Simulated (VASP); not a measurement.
# CoSi2 (Fm-3m) in VASP: further runs

The runs below take CoSi2 through relaxation of cell and atoms, with PBEsol.

Program: VASP 6.6.1. These are calculated values, not measurements. Logs are shortened: lines on timing, memory, paths and dates and some standing lists are left out, and cuts for length are marked.

**1. The cell of the first run**

Symmetry: Fm-3m, No. 225, cubic system. Conventional cell: a = 4.879 Å, b = 4.879 Å, c = 4.879 Å, α = 90.00°, β = 90.00°, γ = 90.00°. Within 2.8 Å of Co (site symmetry m-3m) lie 8 Si at 2.11 Å. Si (site symmetry -43m) has 4 Co at 2.11 Å and 6 Si at 2.44 Å within 2.8 Å.

**2. Relaxation of cell and atoms, PBEsol, target pressure 90 GPa, at which the enthalpy is minimised**

INCAR reads:

```
ALGO     = Normal         # electronic algorithm
EDIFF    = 1E-6           # SCF threshold, eV
EDIFFG   = -0.008         # ionic threshold
ENCUT    = 600            # plane-wave cutoff, eV
GGA      = PS             # functional
IBRION   = 2              # ionic algorithm
ISIF     = 3              # what is computed and relaxed
ISMEAR   = 0              # smearing method
LASPH    = True           # aspherical terms in the spheres
LCHARG   = False          # write CHGCAR
LREAL    = False          # projectors in reciprocal space
LWAVE    = False          # write WAVECAR
NELM     = 100            # most SCF steps
NSW      = 70             # ionic steps
PREC     = Accurate       # precision mode
PSTRESS  = 900.0        
SIGMA    = 0.1            # smearing width, eV
```

KPOINTS reads:

```
k-points
0
Gamma
  14 14 14
```

POSCAR reads:

```
CoSi2
1.0
    0.0000000000      2.4395595678      2.4395595678
    2.4395595678      0.0000000000      2.4395595678
    2.4395595678      2.4395595678      0.0000000000
Co Si
1 2
Direct
    0.0000000000      0.0000000000      0.0000000000
    0.2500000000      0.2500000000      0.2500000000
    0.7500000000      0.7500000000      0.7500000000
```

Potentials or basis: VASP PAW PBE potentials, release 64 (Co, Si).

Started as:

```sh
cat potpaw_PBE.64/Co/POTCAR potpaw_PBE.64/Si/POTCAR > POTCAR
mpirun -np 1 vasp_std > vasp.out
```

OUTCAR:

```text
EDIFF = 1E-6
   EDIFFG = -0.008
   ENCUT = 600
   GGA = PS
   IBRION = 2
   ISIF = 3
   ISMEAR = 0
   LASPH = True
   LREAL = False
   NELM = 100
   NSW = 70
   PREC = Accurate
   PSTRESS = 900.0

 ion  position               nearest neighbor table
   1  0.000  0.000  0.000-   3 2.11   3 2.11   3 2.11   2 2.11   3 2.11   2 2.11   2 2.11   2 2.11

   2  0.250  0.250  0.250-   1 2.11   1 2.11   1 2.11   1 2.11   3 2.44   3 2.44   3 2.44   3 2.44
                             3 2.44   3 2.44
   3  0.750  0.750  0.750-   1 2.11   1 2.11   1 2.11   1 2.11   2 2.44   2 2.44   2 2.44   2 2.44
                             2 2.44   2 2.44

  LATTYP: Found a face centered cubic cell.
 ALAT       =     4.8791191356

  Lattice vectors:

 A1 = (   0.0000000000,   2.4395595678,   2.4395595678)
 A2 = (   2.4395595678,   0.0000000000,   2.4395595678)
 A3 = (   2.4395595678,   2.4395595678,   0.0000000000)

Analysis of symmetry for initial positions (statically):
=====================================================================
 Subroutine PRICEL returns:
 Original cell was already a primitive cell.

 Routine SETGRP: Setting up the symmetry group for a
 face centered cubic supercell.

 Subroutine GETGRP returns: Found 48 space group operations
 (whereof 48 operations were pure point group operations)
 out of a pool of 48 trial point group operations.

The static configuration has the point symmetry O_h .

Analysis of symmetry for dynamics (positions and initial velocities):
=====================================================================
 Subroutine PRICEL returns:
 Original cell was already a primitive cell.

 Routine SETGRP: Setting up the symmetry group for a
 face centered cubic supercell.

 Subroutine GETGRP returns: Found 48 space group operations
 (whereof 48 operations were pure point group operations)
 out of a pool of 48 trial point group operations.

The dynamic configuration has the point symmetry O_h .

 Subroutine INISYM returns: Found 48 space group operations
 (whereof 48 operations are pure point group operations),
 and found     1 'primitive' translations

----------------------------------------------------------------------------------------

                                     Primitive cell

  volume of cell :      29.0378

  direct lattice vectors                    reciprocal lattice vectors
     0.000000000  2.439559568  2.439559568    -0.204955028  0.204955028  0.204955028
     2.439559568  0.000000000  2.439559568     0.204955028 -0.204955028  0.204955028
     2.439559568  2.439559568  0.000000000     0.204955028  0.204955028 -0.204955028

  length of vectors
     3.450058227  3.450058227  3.450058227     0.354992522  0.354992522  0.354992522

  position of ions in fractional coordinates (direct lattice)
     0.000000000  0.000000000  0.000000000
     0.250000000  0.250000000  0.250000000
     0.750000000  0.750000000  0.750000000

  ion indices of the primitive-cell ions
   primitive index   ion index
                 1           1
                 2           2
                 3           3

----------------------------------------------------------------------------------------

 KPOINTS: k-points

Automatic generation of k-mesh.
 Grid dimensions read from file:
 generate k-points for:   14   14   14

 Generating k-lattice:

  Cartesian coordinates                     Fractional coordinates (reciprocal lattice)
    -0.014639645  0.014639645  0.014639645     0.071428571  0.000000000  0.000000000
     0.014639645 -0.014639645  0.014639645     0.000000000  0.071428571  0.000000000
     0.014639645  0.014639645 -0.014639645     0.000000000  0.000000000  0.071428571

  Length of vectors
     0.025356609  0.025356609  0.025356609

  Shift w.r.t. Gamma in fractional coordinates (k-lattice)
     0.000000000  0.000000000  0.000000000

 Subroutine IBZKPT returns following result:
 ===========================================

 Found    104 irreducible k-points:

 Following reciprocal coordinates:
            Coordinates               Weight
  0.000000  0.000000  0.000000      1.000000
  0.071429  0.000000  0.000000      8.000000
  0.142857  0.000000  0.000000      8.000000
  0.214286  0.000000  0.000000      8.000000
  0.285714  0.000000  0.000000      8.000000
  0.357143  0.000000  0.000000      8.000000
[... 16 lines left out ...]
  0.214286  0.142857  0.000000     24.000000
  0.285714  0.142857  0.000000     24.000000
 [... further k-points ...]
   k-points           NKPTS =    104   k-points in BZ     NKDIM =    104   number of bands    NBANDS=     12
   number of dos      NEDOS =    301   number of ions     NIONS =      3
   total plane-waves  NPLWV =  21952
   dimension x,y,z NGX =    28 NGY =   28 NGZ =   28
   dimension x,y,z NGXF=    56 NGYF=   56 NGZF=   56
   ions per type =               1   2
   NGX,Y,Z   is equivalent  to a cutoff of  13.49, 13.49, 13.49 a.u.
   NGXF,Y,Z  is equivalent  to a cutoff of  26.98, 26.98, 26.98 a.u.
 SYSTEM =  unknown system
   PREC   = accura    normal or accurate (medium, high low for compatibility)
   ISTART =      0    job   : 0-new  1-cont  2-samecut
   ICHARG =      2    charge: 1-file 2-atom 10-const
   ISPIN  =      1    spin polarized calculation?
   LNONCOLLINEAR =      F non collinear calculations
   LSORBIT =      F    spin-orbit coupling
   LASPH  =      T    aspherical Exc in radial PAW
   ENCUT  =  600.0 eV  44.10 Ry    6.64 a.u.   6.89  6.89  6.89*2*pi/ulx,y,z
   NELM   =    100;   NELMIN=  2; NELMDL= -5     # of ELM steps
   EDIFF  = 0.1E-05   stopping-criterion for ELM
   LREAL  =      F    real-space projection
   EDIFFG = -.8E-02   stopping-criterion for IOM
   NSW    =     70    number of steps for IOM
   IBRION =      2    ionic relax: 0-MD 1-quasi-New 2-CG
   NFREE  =      1    steps in history (QN), initial steepest desc. (CG)
   ISIF   =      3    stress and relaxation
   ISYM   =      2    0-nonsym 1-usesym 2-fastsym
   POTIM  = 0.5000    time-step for ionic-motion
   TEBEG  =    0.0;   TEEND  =   0.0 temperature during run
   PSTRESS=  900.0 pullay stress
   NELECT =      17.0000    total number of electrons
   NUPDOWN=      -1.0000    fix difference up-down
   EMIN   =  10.00;   EMAX   =-10.00  energy-range for DOS
   EFERMI =   0.00;   METHOD = LEGACY
   ISMEAR =     0;   SIGMA  =   0.10  broadening in eV -4-tet -1-fermi 0-gaus
   EFERMI_NEDOS =   21; number of points for ismear=-14 and -15
   IALGO  =     38    algorithm
   IMIX   =      4    mixing-type and parameters
     AMIX     =   0.40;   BMIX     =  1.00
     AMIX_MAG =   1.60;   BMIX_MAG =  1.00
  volume/ion in A,a.u.               =       9.68        65.32
  Fermi-wavevector in a.u.,A,eV,Ry     =   1.369524  2.588025 25.519040  1.875597
  Thomas-Fermi vector in A             =   2.495392
   LORBIT       =      0    0 simple, 1 ext, 2 COOP (PROOUT), +10 PAW based schemes
   GGA     = PS    functional components
   LHFCALC =     F    Hartree Fock is set to
   AEXX    =    0.0000 exact exchange contribution
   IVDW    =     0    specifies the selected vdW correction
   LEPSILON=     F    determine dielectric tensor
   LRPA    =     F    only Hartree local field effects (RPA)
 conjugate gradient relaxation of ions
 non-spin polarized calculation
 Gauss-broadening in eV      SIGMA  =   0.10
  energy-cutoff  :      600.00
  volume of cell :       29.04
 maximum number of plane-waves:       984
   NGX = 13   NGY = 13   NGZ = 13

--------------------------------------- Ionic step        1  -------------------------------------------

 number of electron      16.9999996 magnetization

 Free energy of the ion-electron system (eV)
  ---------------------------------------------------
  ext. energy  EPLUGINS =         0.00000000
  ---------------------------------------------------
  free energy    TOTEN  =       -19.14890719 eV

  energy without entropy =      -19.14448277  energy(sigma->0) =      -19.14669498

------------------------ aborting loop because EDIFF is reached ----------------------------------------

  FORCE on cell =-STRESS in cart. coord.  units (eV):
  Direction    XX          YY          ZZ          XY          YZ          ZX
  --------------------------------------------------------------------------------------
  -------------------------------------------------------------------------------------
  Total       15.7820518     15.7820518     15.7820518     -0.0000000     -0.0000000     -0.0000000
  in kB      870.7826579    870.7826579    870.7826579     -0.0000000     -0.0000000     -0.0000000
  external PRESSURE =     -29.2173421 kB  Pullay stress =     900.0000000 kB
[... 63 lines left out ...]
  enthalpy is  TOTEN    =        -2.8186555886 eV   P V=       15.8984264114

--------------------------------------- Ionic step        3  -------------------------------------------

 number of electron      16.9999997 magnetization

 Free energy of the ion-electron system (eV)
  ---------------------------------------------------
  ext. energy  EPLUGINS =         0.00000000
  ---------------------------------------------------
  free energy    TOTEN  =       -19.06256319 eV

  energy without entropy =      -19.05816894  energy(sigma->0) =      -19.06036607

 E-fermi :  14.3745     XC(G=0): -13.2171

 val. band max:       14.3557280769   @ k =   0.2143   0.1429   0.0000
 cond. band min:      14.3845930605   @ k =   0.2857   0.1429   0.0000
 fundamental gap:      0.0288649836
 Fermi energy:        14.3745366103

 k-point     1 :       0.0000    0.0000    0.0000
  band No.  band energies     occupation
      1      -1.1797      2.00000
      2       8.7850      2.00000
      3       8.7850      2.00000
      4       8.7850      2.00000
      5      11.2492      2.00000
      6      11.2492      2.00000
      7      17.7385      0.00000
      8      17.7385      0.00000
      9      17.7385      0.00000
     10      18.4278      0.00000
     11      19.0898      0.00000
     12      19.0898      0.00000
[... 331 lines left out ...]
 k-point    24 :       0.2857    0.1429    0.0000
  band No.  band energies     occupation
      1       0.2091      2.00000
      2       7.3278      2.00000
      3       9.0273      2.00000
      4       9.0555      2.00000
      5      10.2865      2.00000
      6      11.5519      2.00000
      7      13.0697      2.00000
      8      14.3846      0.88691
      9      15.5203      0.00000
     10      17.6645      0.00000
     11      19.0417      0.00000
     12      20.8355      0.00000

 [... further k-points ...]

------------------------ aborting loop because EDIFF is reached ----------------------------------------

  FORCE on cell =-STRESS in cart. coord.  units (eV):
  Direction    XX          YY          ZZ          XY          YZ          ZX
  --------------------------------------------------------------------------------------
  -------------------------------------------------------------------------------------
  Total       16.2078231     16.2078231     16.2078231     -0.0000000     -0.0000000      0.0000000
  in kB      899.1112482    899.1112482    899.1112482     -0.0000000     -0.0000000      0.0000000
  external PRESSURE =      -0.8887518 kB  Pullay stress =     900.0000000 kB
[... 18 lines left out ...]
  FREE ENERGIE OF THE ION-ELECTRON SYSTEM (eV)
  ---------------------------------------------------
  free  energy   TOTEN  =       -19.0625631897 eV

  energy  without entropy=      -19.0581689413  energy(sigma->0) =      -19.06036607

  enthalpy is  TOTEN    =        -2.8387190193 eV   P V=       16.2238441704

 reached required accuracy - stopping structural energy minimisation
```

Wall time 63 s (1 thread of Intel Xeon Platinum 8488C (Sapphire Rapids), shared host); peak memory 0.19 GiB.

Results:

```
Free energy                                                : -19.0626 eV
Relaxed volume                                             : 9.63 Å³/atom
Relaxed cell                                               : a = 3.444 Å, b = 3.444 Å, c = 3.444 Å, α = 60.00°, β = 60.00°, γ = 60.00°
Space group after relaxing (to 0.1 Å)                      : Fm-3m (No. 225)
Energy change on relaxing (the run minimises the enthalpy) : +28.8 meV/atom
Ionic steps                                                : 3
Pressure after relaxing                                    : 89.9 GPa
Band gap on the k mesh                                     : zero (an odd number of electrons rules out a gap without spin polarisation)
```

The path:
```tsv
step	energy change (eV)	largest force (eV/Å)	pressure (GPa)	volume (Å³)
1	0.0000	0.0000	87.08	29.04
2	0.4318	0.0000	101.31	28.30
3	0.0863	0.0000	89.91	28.88
```

Final structure:
```yaml
crystal:
  lattice:
    - [0.00000, 2.43518, 2.43518]
    - [2.43518, 0.00000, 2.43518]
    - [2.43518, 2.43518, 0.00000]
  atoms:
    - { symbol: Co, position: [0.00000, 0.00000, 0.00000] }
    - { symbol: Si, position: [0.25000, 0.25000, 0.25000] }
    - { symbol: Si, position: [0.75000, 0.75000, 0.75000] }
```

Caveat: the cell is relaxed towards a set pressure, so the run minimises the enthalpy, not the energy; the PAW data sets were made with another functional, which shifts forces and pressure a little; the run has no spin polarisation. Spin polarisation is off, so any magnetic state and its effect on volume and gap are missing.

**3. Relaxation of cell and atoms, PBEsol, target pressure 50 GPa, at which the enthalpy is minimised**

This run uses another cell than the first one, of 10.43 Å³/atom.

INCAR reads:

```
ALGO = Normal ; EDIFF = 1E-6
EDIFFG = -0.008 ; ENCUT = 600
GGA = PS ; IBRION = 2
ISIF = 3 ; ISMEAR = 0
LASPH = True ; LCHARG = False
LREAL = False ; LWAVE = False
NELM = 60 ; NSW = 70
PREC = Accurate ; PSTRESS = 500.0
SIGMA = 0.1
```

KPOINTS is that of step 2.

POSCAR reads:

```
CoSi2
1.0
    0.0000000000      2.5013093731      2.5013093731
    2.5013093731      0.0000000000      2.5013093731
    2.5013093731      2.5013093731      0.0000000000
Co Si
1 2
Direct
    0.0000000000      0.0000000000      0.0000000000
    0.2500000000      0.2500000000      0.2500000000
    0.7500000000      0.7500000000      0.7500000000
```

Potentials or basis: VASP PAW PBE potentials, release 64 (Co, Si).

Started as:

```sh
cat potpaw_PBE.64/Co/POTCAR potpaw_PBE.64/Si/POTCAR > POTCAR
mpirun -np 1 vasp_std > vasp.out
```

Run time: 65 s. Hardware: 1 thread of Intel Xeon Platinum 8488C (Sapphire Rapids), shared host; peak memory 0.2 GiB.

The run converged. Its results:

| Quantity | Value |
| --- | --- |
| Free energy | -20.1825 eV |
| Relaxed volume | 10.50 Å³/atom |
| Relaxed cell | a = 3.545 Å, b = 3.545 Å, c = 3.545 Å, α = 60.00°, β = 60.00°, γ = 60.00° |
| Space group after relaxing (to 0.1 Å) | Fm-3m (No. 225) |
| Energy change on relaxing (the run minimises the enthalpy) | -20.7 meV/atom |
| Ionic steps | 3 |
| Pressure after relaxing | 50.0 GPa |
| Band gap on the k mesh | zero (an odd number of electrons rules out a gap without spin polarisation) |

Step by step:
| step | energy change (eV) | largest force (eV/Å) | pressure (GPa) | volume (Å³) |
| --- | --- | --- | --- | --- |
| 1 | 0.0000 | 0.0000 | 52.36 | 31.30 |
| 2 | -0.2102 | 0.0000 | 43.70 | 32.00 |
| 3 | -0.0620 | 0.0000 | 49.98 | 31.49 |

Final structure:
```
Co Si
1.0
     0.00000    2.50647    2.50647
     2.50647    0.00000    2.50647
     2.50647    2.50647    0.00000
Co Si
1 2
Direct
  0.00000 0.00000 0.00000
  0.25000 0.25000 0.25000
  0.75000 0.75000 0.75000
```

Levels at points of the mesh, in eV from the Fermi level:
```csv
k point,band 5,band 6,band 7,band 8,band 9,band 10,band 11,band 12
"(0.00, 0.00, 0.00)",-2.70,-2.70,2.95,3.40,3.40,3.40,4.28,4.28
"(0.50, 0.00, 0.00)",-2.74,-2.29,-2.29,-0.56,-0.56,3.26,4.04,4.04
"(0.50, 0.50, 0.00)",-4.25,-2.62,-2.62,-2.58,-1.88,2.49,2.96,8.75
```

Caveat: the cell is relaxed towards a set pressure, so the run minimises the enthalpy, not the energy; the PAW data sets were made with another functional, which shifts forces and pressure a little; the run has no spin polarisation.
